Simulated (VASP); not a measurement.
# HgTe (R3m) in VASP: further runs

Runs on HgTe. Level: PBEsol. Tasks: single point.

Program: VASP 6.6.1. These are calculated values, not measurements. Logs are shortened: lines on timing, memory, paths and dates and some standing lists are left out, and cuts for length are marked.

## Step 1: The cell of the first run

It takes space group R3m (No. 160, trigonal). Conventional cell: a = 4.247 Å, b = 4.247 Å, c = 10.403 Å, α = 90.00°, β = 90.00°, γ = 120.00°. Within 3.7 Å of Hg (site symmetry 3m) lie 6 Te at 2.84 to 3.19 Å. Te (site symmetry 3m) has 6 Hg at 2.84 to 3.19 Å within 3.7 Å.

## Step 2: Single point, PBEsol (all Te atoms moved -0.300 Å, as atom 2 along Cartesian [1 1 1])

The input, INCAR:

```
  PREC = Accurate
  ENCUT = 520
  EDIFF = 1E-7
  ISMEAR = 0
  SIGMA = 0.15
  LREAL = F
  LASPH = T
  NELM = 100
  ALGO = Normal
  ISIF = 2
  LWAVE = F
  LCHARG = T
  GGA = PS
  LELF = T
  LVHAR = T
  NBANDS = 16
```

The input, KPOINTS:

```
Automatic mesh
0
Gamma
  18 18 18
```

The input, POSCAR:

```
HgTe
1.0
    0.0000000000      3.0031502612      3.0031502612
    3.0031502612      0.0000000000      3.0031502612
    3.0031502612      3.0031502612      0.0000000000
Hg Te
1 1
Direct
    0.0000000000      0.0000000000      0.0000000000
    0.4711627681      0.4711627681      0.4711627681
```

Potentials or basis: VASP PAW PBE potentials, release 64 (Hg, Te).

On the command line:

```sh
> cat potpaw_PBE.64/Hg/POTCAR potpaw_PBE.64/Te/POTCAR > POTCAR
> mpirun -np 1 vasp_std > vasp.out
```

OUTCAR:

```text
PREC = Accurate
   ENCUT = 520
   EDIFF = 1E-7
   ISMEAR = 0
   LREAL = F
   LASPH = T
   NELM = 100
   ISIF = 2
   GGA = PS

 ion  position               nearest neighbor table
   1  0.000  0.000  0.000-   2 2.84   2 2.84   2 2.84   2 3.19   2 3.19   2 3.19
   2  0.471  0.471  0.471-   1 2.84   1 2.84   1 2.84   1 3.19   1 3.19   1 3.19

  LATTYP: Found a face centered cubic cell.
 ALAT       =     6.0063005224

  Lattice vectors:

 A1 = (   0.0000000000,   3.0031502612,   3.0031502612)
 A2 = (   3.0031502612,   0.0000000000,   3.0031502612)
 A3 = (   3.0031502612,   3.0031502612,   0.0000000000)

Analysis of symmetry for initial positions (statically):
[... 5 lines left out ...]
 face centered cubic supercell.

 Subroutine GETGRP returns: Found  6 space group operations
 (whereof  6 operations were pure point group operations)
 out of a pool of 48 trial point group operations.

The static configuration has the point symmetry C_3v.

Analysis of symmetry for dynamics (positions and initial velocities):
[... 5 lines left out ...]
 face centered cubic supercell.

 Subroutine GETGRP returns: Found  6 space group operations
 (whereof  6 operations were pure point group operations)
 out of a pool of 48 trial point group operations.

The dynamic configuration has the point symmetry C_3v.

 Subroutine INISYM returns: Found  6 space group operations
 (whereof  6 operations are pure point group operations),
 and found     1 'primitive' translations

----------------------------------------------------------------------------------------

                                     Primitive cell

  volume of cell :      54.1703

  direct lattice vectors                    reciprocal lattice vectors
     0.000000000  3.003150261  3.003150261    -0.166491836  0.166491836  0.166491836
     3.003150261  0.000000000  3.003150261     0.166491836 -0.166491836  0.166491836
     3.003150261  3.003150261  0.000000000     0.166491836  0.166491836 -0.166491836

  length of vectors
     4.247095829  4.247095829  4.247095829     0.288372319  0.288372319  0.288372319

  position of ions in fractional coordinates (direct lattice)
     0.000000000  0.000000000  0.000000000
     0.471162768  0.471162768  0.471162768

  ion indices of the primitive-cell ions
   primitive index   ion index
                 1           1
                 2           2

----------------------------------------------------------------------------------------

 KPOINTS: Automatic mesh

Automatic generation of k-mesh.
 Grid dimensions read from file:
 generate k-points for:   18   18   18

 Generating k-lattice:

  Cartesian coordinates                     Fractional coordinates (reciprocal lattice)
    -0.009249546  0.009249546  0.009249546     0.055555556  0.000000000  0.000000000
     0.009249546 -0.009249546  0.009249546     0.000000000  0.055555556  0.000000000
     0.009249546  0.009249546 -0.009249546     0.000000000  0.000000000  0.055555556

  Length of vectors
     0.016020684  0.016020684  0.016020684

  Shift w.r.t. Gamma in fractional coordinates (k-lattice)
     0.000000000  0.000000000  0.000000000

 Subroutine IBZKPT returns following result:
 ===========================================

 Found    580 irreducible k-points:

 Following reciprocal coordinates:
            Coordinates               Weight
  0.000000  0.000000  0.000000      1.000000
  0.055556  0.000000  0.000000      6.000000
  0.055556  0.055556  0.055556      2.000000
  0.111111  0.000000  0.000000      6.000000
  0.111111  0.111111  0.111111      2.000000
  0.166667  0.000000  0.000000      6.000000
[... 16 lines left out ...]
  0.111111  0.055556  0.111111      6.000000
  0.166667  0.055556  0.000000     12.000000
 [... further k-points ...]
   k-points           NKPTS =    580   k-points in BZ     NKDIM =    580   number of bands    NBANDS=     16
   number of dos      NEDOS =    301   number of ions     NIONS =      2
   total plane-waves  NPLWV =  32768
   dimension x,y,z NGX =    32 NGY =   32 NGZ =   32
   dimension x,y,z NGXF=    64 NGYF=   64 NGZF=   64
   ions per type =               1   1
   NGX,Y,Z   is equivalent  to a cutoff of  12.53, 12.53, 12.53 a.u.
   NGXF,Y,Z  is equivalent  to a cutoff of  25.05, 25.05, 25.05 a.u.
 SYSTEM =  unknown system
   PREC   = accura    normal or accurate (medium, high low for compatibility)
   ISTART =      0    job   : 0-new  1-cont  2-samecut
   ICHARG =      2    charge: 1-file 2-atom 10-const
   ISPIN  =      1    spin polarized calculation?
   LNONCOLLINEAR =      F non collinear calculations
   LSORBIT =      F    spin-orbit coupling
   LASPH  =      T    aspherical Exc in radial PAW
   ENCUT  =  520.0 eV  38.22 Ry    6.18 a.u.   7.90  7.90  7.90*2*pi/ulx,y,z
   NELM   =    100;   NELMIN=  2; NELMDL= -5     # of ELM steps
   EDIFF  = 0.1E-06   stopping-criterion for ELM
   LREAL  =      F    real-space projection
   EDIFFG = 0.1E-05   stopping-criterion for IOM
   NSW    =      0    number of steps for IOM
   IBRION =     -1    ionic relax: 0-MD 1-quasi-New 2-CG
   NFREE  =      0    steps in history (QN), initial steepest desc. (CG)
   ISIF   =      2    stress and relaxation
   ISYM   =      2    0-nonsym 1-usesym 2-fastsym
   POTIM  = 0.5000    time-step for ionic-motion
   TEBEG  =    0.0;   TEEND  =   0.0 temperature during run
   PSTRESS=    0.0 pullay stress
   NELECT =      18.0000    total number of electrons
   NUPDOWN=      -1.0000    fix difference up-down
   EMIN   =  10.00;   EMAX   =-10.00  energy-range for DOS
   EFERMI =   0.00;   METHOD = LEGACY
   ISMEAR =     0;   SIGMA  =   0.15  broadening in eV -4-tet -1-fermi 0-gaus
   EFERMI_NEDOS =   21; number of points for ismear=-14 and -15
   IALGO  =     38    algorithm
   IMIX   =      4    mixing-type and parameters
     AMIX     =   0.40;   BMIX     =  1.00
     AMIX_MAG =   1.60;   BMIX_MAG =  1.00
  volume/ion in A,a.u.               =      27.09       182.78
  Fermi-wavevector in a.u.,A,eV,Ry     =   1.133910  2.142779 17.493718  1.285752
  Thomas-Fermi vector in A             =   2.270613
   LORBIT       =      0    0 simple, 1 ext, 2 COOP (PROOUT), +10 PAW based schemes
   GGA     = PS    functional components
   LHFCALC =     F    Hartree Fock is set to
   AEXX    =    0.0000 exact exchange contribution
   IVDW    =     0    specifies the selected vdW correction
   LEPSILON=     F    determine dielectric tensor
   LRPA    =     F    only Hartree local field effects (RPA)
 non-spin polarized calculation
 Gauss-broadening in eV      SIGMA  =   0.15
  energy-cutoff  :      520.00
  volume of cell :       54.17
 maximum number of plane-waves:      1476
   NGX = 15   NGY = 15   NGZ = 15

 number of electron      18.0000000 magnetization

 Free energy of the ion-electron system (eV)
  ---------------------------------------------------
  ext. energy  EPLUGINS =         0.00000000
  ---------------------------------------------------
  free energy    TOTEN  =        -4.11063495 eV

  energy without entropy =       -4.09667110  energy(sigma->0) =       -4.10365302

 E-fermi :   4.7342     XC(G=0): -10.2513

 val. band max:        4.7332447063   @ k =   0.4444   0.0556   0.0000
 cond. band min:       4.7385091574   @ k =   0.0556  -0.3333  -0.0556
 fundamental gap:      0.0052644512
 Fermi energy:         4.7342076808

 k-point     1 :       0.0000    0.0000    0.0000
  band No.  band energies     occupation
      1      -7.6854      2.00000
      2      -2.2256      2.00000
      3      -2.2256      2.00000
      4      -2.1177      2.00000
      5      -2.0927      2.00000
      6      -2.0927      2.00000
[... 8 lines left out ...]
     15      12.9494      0.00000
     16      12.9494      0.00000

 k-point     2 :       0.0556    0.0000    0.0000
  band No.  band energies     occupation
      1      -7.6565      2.00000
      2      -2.2410      2.00000
      3      -2.2322      2.00000
      4      -2.1097      2.00000
      5      -2.0935      2.00000
      6      -2.0915      2.00000
[... 8 lines left out ...]
     15      12.8956      0.00000
     16      13.2859      0.00000

 k-point     3 :       0.0556    0.0556    0.0556
  band No.  band energies     occupation
      1      -7.6571      2.00000
      2      -2.2375      2.00000
      3      -2.2375      2.00000
      4      -2.1214      2.00000
      5      -2.0869      2.00000
      6      -2.0869      2.00000
[... 8 lines left out ...]
     15      12.9130      0.00000
     16      12.9130      0.00000

 k-point     4 :       0.1111    0.0000    0.0000
  band No.  band energies     occupation
      1      -7.5709      2.00000
      2      -2.2816      2.00000
      3      -2.2554      2.00000
      4      -2.1005      2.00000
      5      -2.0864      2.00000
      6      -2.0838      2.00000
[... 8 lines left out ...]
     15      12.9118      0.00000
     16      13.2361      0.00000

 k-point     5 :       0.1111    0.1111    0.1111
  band No.  band energies     occupation
      1      -7.5731      2.00000
      2      -2.2715      2.00000
      3      -2.2715      2.00000
      4      -2.1334      2.00000
      5      -2.0700      2.00000
      6      -2.0700      2.00000
[... 8 lines left out ...]
     15      12.9552      0.00000
     16      12.9552      0.00000

 k-point     6 :       0.1667    0.0000    0.0000
  band No.  band energies     occupation
      1      -7.4324      2.00000
      2      -2.3389      2.00000
      3      -2.2971      2.00000
      4      -2.1116      2.00000
      5      -2.0643      2.00000
      6      -2.0572      2.00000
[... 8 lines left out ...]
     15      13.1007      0.00000
     16      13.2805      0.00000

 k-point     7 :       0.1667    0.1667    0.1667
  band No.  band energies     occupation
      1      -7.4375      2.00000
      2      -2.3224      2.00000
      3      -2.3224      2.00000
      4      -2.1558      2.00000
      5      -2.0441      2.00000
      6      -2.0441      2.00000
[... 8 lines left out ...]
     15      13.1568      0.00000
     16      13.1568      0.00000

 k-point     8 :       0.2222    0.0000    0.0000
  band No.  band energies     occupation
      1      -7.2484      2.00000
      2      -2.4062      2.00000
      3      -2.3520      2.00000
      4      -2.1345      2.00000
      5      -2.0349      2.00000
      6      -2.0215      2.00000
[... 8 lines left out ...]
     15      13.4249      0.00000
     16      13.5125      0.00000

 k-point     9 :       0.2222    0.2222    0.2222
  band No.  band energies     occupation
      1      -7.2575      2.00000
      2      -2.3833      2.00000
      3      -2.3833      2.00000
      4      -2.1931      2.00000
      5      -2.0120      2.00000
      6      -2.0120      2.00000
[... 8 lines left out ...]
     15      13.4876      0.00000
     16      13.4876      0.00000
[... 172 lines left out ...]
 k-point    19 :       0.5000    0.5000    0.5000
  band No.  band energies     occupation
      1      -6.4015      2.00000
      2      -2.5998      2.00000
      3      -2.5887      2.00000
      4      -2.5887      2.00000
      5      -1.8933      2.00000
      6      -1.8933      2.00000
[... 8 lines left out ...]
     15      15.8819      0.00000
     16      15.8819      0.00000

 k-point    20 :       0.0556    0.0556    0.0000
  band No.  band energies     occupation
      1      -7.6472      2.00000
      2      -2.2560      2.00000
      3      -2.2232      2.00000
      4      -2.1151      2.00000
      5      -2.0917      2.00000
      6      -2.0868      2.00000
[... 8 lines left out ...]
     15      13.2348      0.00000
     16      13.2837      0.00000

 k-point    21 :       0.1111    0.0556    0.0000
  band No.  band energies     occupation
      1      -7.5813      2.00000
      2      -2.2922      2.00000
      3      -2.2351      2.00000
      4      -2.1123      2.00000
      5      -2.0847      2.00000
      6      -2.0785      2.00000
[... 8 lines left out ...]
     15      13.2040      0.00000
     16      13.5597      0.00000

 k-point    22 :       0.0556    0.0556   -0.0556
  band No.  band energies     occupation
      1      -7.5808      2.00000
      2      -2.2958      2.00000
      3      -2.2245      2.00000
      4      -2.1128      2.00000
      5      -2.0852      2.00000
      6      -2.0825      2.00000
[... 8 lines left out ...]
     15      13.3830      0.00000
     16      13.5222      0.00000

 k-point    23 :       0.1111    0.0556    0.1111
  band No.  band energies     occupation
      1      -7.5824      2.00000
      2      -2.2921      2.00000
      3      -2.2387      2.00000
      4      -2.1275      2.00000
      5      -2.0789      2.00000
      6      -2.0701      2.00000
[... 8 lines left out ...]
     15      13.1695      0.00000
     16      13.4141      0.00000

 k-point    24 :       0.1667    0.0556    0.0000
  band No.  band energies     occupation
      1      -7.4617      2.00000
      2      -2.3426      2.00000
      3      -2.2731      2.00000
      4      -2.1093      2.00000
      5      -2.0742      2.00000
      6      -2.0554      2.00000
[... 8 lines left out ...]
     15      13.1772      0.00000
     16      13.6149      0.00000

 [... further k-points ...]
[... 5 lines left out ...]
  --------------------------------------------------------------------------------------
  -------------------------------------------------------------------------------------
  Total        0.6615621      0.6615621      0.6615621     -0.1424406     -0.1424406     -0.1424406
  in kB       19.5668108     19.5668108     19.5668108     -4.2129187     -4.2129187     -4.2129187
  external PRESSURE =      19.5668108 kB  Pullay stress =       0.0000000 kB

 VOLUME and BASIS-vectors are now :
 -----------------------------------------------------------------------------
  energy-cutoff  :      520.00
  volume of cell :       54.17
      direct lattice vectors                 reciprocal lattice vectors
     0.000000000  3.003150261  3.003150261    -0.166491836  0.166491836  0.166491836
     3.003150261  0.000000000  3.003150261     0.166491836 -0.166491836  0.166491836
     3.003150261  3.003150261  0.000000000     0.166491836  0.166491836 -0.166491836

 POSITION                                       TOTAL-FORCE (eV/Angst)
 -----------------------------------------------------------------------------------
      0.00000      0.00000      0.00000        -0.370050     -0.370050     -0.370050
      2.82995      2.82995      2.82995         0.370050      0.370050      0.370050
 -----------------------------------------------------------------------------------
    total drift:                                0.000087      0.000087      0.000087

  FREE ENERGIE OF THE ION-ELECTRON SYSTEM (eV)
  ---------------------------------------------------
  free  energy   TOTEN  =        -4.1106349471 eV

  energy  without entropy=       -4.0966711000  energy(sigma->0) =       -4.10365302
```

Run time: 14 min. Hardware: 1 thread of AMD EPYC 7R13, shared host; peak memory 0.57 GiB.

What came out:

| Quantity | Value |
| --- | --- |
| Free energy | -4.1106 eV |
| Pressure | 2.0 GPa |
| Largest force | 0.641 eV/Å |
| Band gap on the k mesh | zero (band 9 reaches 5.10 eV, above the bottom of band 10 at 2.74 eV) |

Forces on the atoms (eV/Å):
```
Hg  -0.370 -0.370 -0.370
Te   0.370  0.370  0.370
```

Caveat: the cell differs from its parent crystal (all Te atoms moved -0.300 Å, as atom 2 along Cartesian [1 1 1]); the PAW data sets were made with another functional, which shifts forces and pressure a little; spin-orbit coupling is left out, which moves the levels of the heavy elements.

(Continued in part 2 of 2.)
